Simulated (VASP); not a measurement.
SiC: single point with PBE

The system is SiC, a slab with vacuum.

```
Si C
1.0
     6.21846    0.00000    0.00000
    -3.10923    5.38535    0.00000
     0.00000    0.00000   20.00000
Si C
4 4
Direct
  0.16667 0.33333 0.36398
  0.16703 0.83348 0.36398
  0.66684 0.33331 0.36377
  0.66681 0.83312 0.36398
  0.33351 0.16687 0.36367
  0.33350 0.66664 0.36379
  0.83328 0.16642 0.36367
  0.83373 0.66664 0.36367
```

| Item | Value |
| --- | --- |
| Program | VASP 6.6.1 |
| Task | single point |
| Functional | PBE |
| Potentials or basis | VASP PAW PBE potentials, release 64 (Si, C) |
| Cutoff | 520 eV |
| k mesh | 6 × 6 × 1 |
| Occupations | gaussian, width 0.04 eV |
| Spin | no spin polarisation |
| Dipole correction | yes |
| Further INCAR settings | ALGO = Normal; EDIFF = 1e-06; NBANDS = 26; NELMDL = -8 |

* Largest force: 0.033 eV/Å
* Band gap on the k mesh: 2.51 eV

Forces on the atoms (eV/Å):
```
Si  -0.001 -0.006 -0.032
Si  -0.004  0.004 -0.032
Si   0.000  0.000 -0.005
Si   0.006  0.002 -0.032
C    0.007 -0.015  0.025
C    0.000  0.000  0.025
C    0.009  0.013  0.025
C   -0.016  0.001  0.025
```

Levels at points of the mesh, in eV from the valence-band top:
```csv
k point,band 14,band 15,band 16,band 17,band 18,band 19
"(0.00, 0.00, 0.00)",-0.70,-0.69,-0.69,2.51,2.51,2.51
"(0.50, 0.00, 0.00)",-2.21,-0.89,-0.89,3.36,3.36,4.10
```

It took 9.8 min on 1 thread of Oxide Virtual Turin-like Processor, with other jobs on the host, peak memory 0.67 GiB.
